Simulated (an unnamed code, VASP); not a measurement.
## Fe in VASP and in the unnamed code

INCAR

```
ALGO = Normal ; EDIFF = 1E-6
EDIFFG = -0.01 ; ENCUT = 600
IBRION = 2 ; ISIF = 3
ISMEAR = -1 ; LASPH = True
LCHARG = False ; LREAL = False
LWAVE = False ; NELM = 100
NSW = 80 ; PREC = Accurate
SIGMA = 0.1
```

File KPOINTS:

```
k-points
0
Gamma
  9 9 13
```

File POSCAR:

```
Fe
1.0
    4.0524593180      0.0000000000      0.0000000000
   -2.0262296590      3.5095327172      0.0000000000
    0.0000000000      0.0000000000      2.4841575619
Fe
3
Direct
    0.0000000000      0.0000000000      0.0000000000
    0.3333333333      0.6666666667      0.5000000000
    0.6666666667      0.3333333333      0.5000000000
```

Input for the unnamed code:

```yaml
crystal:
  lattice:
    - [4.052459318, 0.0, 0.0]
    - [-2.026229659, 3.5095327172, 0.0]
    - [0.0, 0.0, 2.4841575619]
  atoms:
    - { symbol: Fe, position: [0.0, 0.0, 0.0] }
    - { symbol: Fe, position: [0.3333333333, 0.6666666667, 0.5] }
    - { symbol: Fe, position: [0.6666666667, 0.3333333333, 0.5] }
hamiltonian:
  xc: lda
  pseudopotentials:
    kind: paw
    paw:
      Fe: "pseudopotentials/Fe.paw"
basis:
  ecutwfc: 420
  fft_grid_basis: typed
kpoints:
  mp_grid: { grid: [9, 9, 13], shift: [0, 0, 0] }
magnetization:
  spin_polarized: false
scf:
  occupations: { method: fermi_dirac, width: 0.1 }
relax:
  max_steps: 60
  f_tol: 0.01
  cell: {}
```

Alike in both runs: task relaxation of cell and atoms; functional LDA; k mesh 9 × 9 × 13; occupations fermi-dirac, width 0.1 eV; no spin polarisation.

|  | VASP | unnamed code |
| --- | --- | --- |
| version | VASP 6.6.1 | unnamed code |
| potentials or method | VASP PAW LDA potentials, release 64 (Fe), cutoff 600 eV | plane waves (420 eV) with PAW, scalar-relativistic |
| valence electrons in the cell | 24 | 48 |

|  | VASP | unnamed code | unnamed code less VASP |
| --- | --- | --- | --- |
| relaxed volume (Å³/atom) | 9.73 | 9.75 | +0.015 |
| relaxed cell length with the largest relative difference (Å) | 3.771 | 3.773 | +0.0024 |

The unnamed code warns that its potentials were made for another functional, while VASP's fit it. LDA's correlation is that of Perdew and Zunger in VASP and of Perdew and Wang (1992) in the unnamed code. VASP's potentials hold 24 valence electrons a cell and the unnamed code's 48, so a difference there can come from the potentials and not from the codes.

Noted on VASP's run: the volume moved by over 15 %.

How long it took:

|  | VASP | unnamed code |
| --- | --- | --- |
| wall time | not given | 18 s |
| run on | 1 core | 2 threads |
| processor | Intel Xeon 8259CL | Arm Neoverse V1 |
| launch command | `mpirun -np 1 vasp_std > vasp.out` | not recorded |

Each run was timed once on a host shared with other jobs, which can slow it. The unnamed code's time covers its whole relaxation, of 8 steps. The unnamed code was a development build. These times show the scale of the cost.
